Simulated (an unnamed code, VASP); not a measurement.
One calculation of ZnAu, two programs

```
Zn Au
1.0
     2.87732    0.00000    0.00000
     0.00000    2.87732    0.00000
     0.00000    0.00000    3.52532
Zn Au
1 1
Direct
  0.50000 0.50000 0.50000
  0.00000 0.00000 0.00000
```

Alike in both runs: task single point; functional PBE; k mesh 6 × 6 × 6; occupations gaussian, width 0.1 eV; no spin polarisation.

```csv
,VASP,unnamed code
version,VASP 6.6.1,unnamed code
potentials or method,"VASP PAW PBE potentials, release 64 (Zn, Au), cutoff 520 eV","scalar-relativistic, plane waves, PAW"
valence electrons in the cell,23,31
```

```tsv
	VASP	unnamed code	unnamed code less VASP
gap on the k mesh at the Fermi level (eV)	none	none	-
pressure (GPa)	16.5	16.3	-0.15
traceless stress, the component that is largest in VASP (GPa)	-0.27	-0.32	-0.049
```

A gap of «none» marks a metal or a gap that the smearing closes. With one functional, cell and mesh, what is left measures potentials, basis and numerics. VASP's potentials hold 23 valence electrons a cell and the unnamed code's 31, so a difference there can come from the potentials and not from the codes.

The k mesh is coarse, so the values compare programs but aren't converged. Neither program's run includes spin-orbit coupling.
